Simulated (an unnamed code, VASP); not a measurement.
One calculation of Cu, two programs

```
Cu
1.0
     0.00000    1.81485    1.81485
     1.81485    0.00000    1.81485
     1.81485    1.81485    0.00000
Cu
1
Direct
  0.00000 0.00000 0.00000
```

Alike in both runs: functional PBE; k mesh 20 × 20 × 20; occupations gaussian, width 0.1 eV; no spin polarisation.

The unnamed code relaxed the structure, and its values are those at the end. VASP's run is a single point on that final structure, the one shown.

```csv
,VASP,unnamed code
version,VASP 6.6.1,unnamed code
potentials or method,"VASP PAW PBE potentials, release 64 (Cu)","scalar-relativistic, plane waves, PAW"
plane-wave cutoff (eV),600,420
valence electrons in the cell,11,19
```

|  | VASP | unnamed code | unnamed code less VASP |
| --- | --- | --- | --- |
| gap on the k mesh at the Fermi level (eV) | none | none | - |
| pressure (GPa) | 0.6 | 0.0 | -0.64 |

A gap of «none» marks a metal or a gap that the smearing closes. VASP's potentials hold 11 valence electrons a cell and the unnamed code's 19, so a difference there can come from the potentials and not from the codes.

Cost of the runs:

|  | unnamed code | VASP |
| --- | --- | --- |
| wall time | 8.9 s | not given |
| run on | 1 thread | 1 core |
| processor | Intel Xeon Platinum 8488C (Sapphire Rapids) | Intel Xeon 8259CL |
| launch command | `dft run input.yaml --threads 1 --pin off --max-ram 2560MiB --backend cpu --events-out ev --progress --plain --runs-dir out` | `mpirun -np 1 vasp_std > vasp.out` |

Each time is that of a single run on a host shared with other jobs, which can slow it. The unnamed code's time covers its whole relaxation, of 4 steps. The unnamed code was a development build.
